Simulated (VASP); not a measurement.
A run of VASP 6.6.1:

Contents of INCAR:

```
ALGO = Normal
EDIFF = 1E-7
ENCUT = 520
GGA = PE
ISIF = 2
ISMEAR = 0
ISPIN = 2
LASPH = T
LCHARG = F
LORBIT = 11
LREAL = Auto
LUSENCCL = F
LWAVE = F
MAGMOM = 0 0 0 0 0 0 0 0 0 0 0 0 0 0 0 0 0 0.5 0 0 0 0 0 0 0 0 0.5 0 0.5 0.5 0 0 0 0 0
NBANDS = 182
NELECT = 314.0
NELM = 150
PREC = Accurate
SIGMA = 0.02
```

The input KPOINTS:

```
Automatic mesh
0
Gamma
  2 2 2
  0.5 0.5 0.5
```

Contents of POSCAR:

```
Ga17N18
1.0
    4.8275357019      2.7871790370      5.2431089459
   -4.8275357019      2.7871790370      5.2431089459
    0.0000000001     -5.5743580740      5.2431089459
Ga N
17 18
Direct
    0.3858388257      0.7163495191      0.3950466065
    0.7166724421      0.0615202420      0.7190503983
    0.3858460424      0.0615086066      0.0498774400
    0.7166655707      0.3855252588      0.3950488443
    0.0618461299      0.7163372158      0.7190449087
    0.7192993956      0.7189707539      0.0525016291
    0.0542853030      0.0539615918      0.3874916143
    0.0618440097      0.3855138009      0.0498708669
    0.4455991698      0.7721426987      0.7787954833
    0.4467920517      0.1139794252      0.4474927426
    0.7724615695      0.4452741062      0.7788015419
    0.4455906649      0.4452780958      0.1056690643
    0.7776340390      0.7773320246      0.4467675805
    0.1142966030      0.1139615290      0.7800033599
    0.7776442519      0.1132459262      0.1108413763
    0.1142719463      0.4464795865      0.4474943084
    0.1135628753      0.7773153431      0.1108397178
    0.5270181151      0.5266996017      0.8602263280
    0.5135487591      0.8464714641      0.5145165951
    0.8467875597      0.1809971681      0.8467560875
    0.5135540400      0.1809948168      0.1799847594
    0.8467705561      0.5132412786      0.5145204358
    0.1813164332      0.8464553523      0.8467520089
    0.8476586229      0.8473372305      0.1808605387
    0.1795516036      0.1792383601      0.5127620767
    0.1813106672      0.5132300806      0.1799885734
    0.2245149917      0.5822411363      0.5577128431
    0.2394469336      0.9024181825      0.2359473341
    0.5825741515      0.2241875836      0.5577194938
    0.2245211197      0.2241843047      0.9157739118
    0.5705491253      0.5702305095      0.2403514248
    0.9027439922      0.9024179997      0.5726552779
    0.5705569722      0.9068208625      0.9037543869
    0.9027442355      0.2391287351      0.2359482543
    0.9071481804      0.5702266769      0.9037548604
```

Potentials or basis: VASP PAW PBE potentials, release 64 (Ga_d, N).

Command:

```bash
$ cat potpaw_PBE.64/Ga_d/POTCAR potpaw_PBE.64/N/POTCAR > POTCAR
$ mpirun -np 1 vasp_std > vasp.out
```

Hardware: 1 × NVIDIA H100 80GB with 1 thread of AMD EPYC 7R13 Processor (Zen 3), with other jobs on the host.

Problem. Estimate the wall time of this run.

Solution. Wall time 8.1 min on 1 × NVIDIA H100 80GB with 1 thread of AMD EPYC 7R13 Processor (Zen 3) (shared host), peak memory 1.7 GiB. Counts: scf iterations 20, k points 4.
